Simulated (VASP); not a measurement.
Input of a VASP 6.6.1 run:

File INCAR:

```
ALGO = Normal
EDIFF = 1E-7
ENCUT = 520
GGA = PE
ISIF = 2
ISMEAR = 0
LASPH = T
LCHARG = F
LREAL = F
LWAVE = F
NBANDS = 40
NELM = 60
PREC = Accurate
SIGMA = 0.1
```

The input KPOINTS:

```
k-points
0
Gamma
  6 6 12
```

Contents of POSCAR:

```
Ti2WO4
1.0
    5.2717942981      0.0000000000      0.0000000000
    0.0000000000      5.2717942981      0.0000000000
    0.0000000000      0.0000000000      2.7004331132
Ti W O
2 1 4
Direct
    0.5000000000      0.0000000000      0.5000000000
    0.0000000000      0.5000000000      0.5000000000
    0.0000000000      0.0000000000      0.0000000000
    0.2626880661      0.2626880661      0.0000000000
    0.7373119339      0.2626880661      0.0000000000
    0.7373119339      0.7373119339      0.0000000000
    0.2626880661      0.7373119339      0.0000000000
```

Potentials or basis: VASP PAW PBE potentials, release 64 (Ti_sv, W_sv, O).

The run is started by

```bash
$ cat potpaw_PBE.64/Ti_sv/POTCAR potpaw_PBE.64/W_sv/POTCAR potpaw_PBE.64/O/POTCAR > POTCAR
$ mpirun -np 1 vasp_std > vasp.out
```

Estimate the pressure.

1.2 GPa.

What does it give for the band gap on the k mesh?

Zero (bands 31 and 32 overlap by 1.20 eV).

Stress tensor (GPa, compression positive):
```
1.55 0.00 0.00
0.00 1.55 0.00
0.00 0.00 0.43
```

Caveat: spin-orbit coupling is left out, which moves the levels of the heavy elements; semilocal functionals often make such compounds metallic where correlation or magnetic order opens a gap, which also shifts bond lengths.

The PBE single point behind this (7 atoms in its input) took 3.3 min on one MPI rank of Intel Xeon Platinum 8259CL (Skylake/Cascade Lake). The host was shared, so the time is rough.
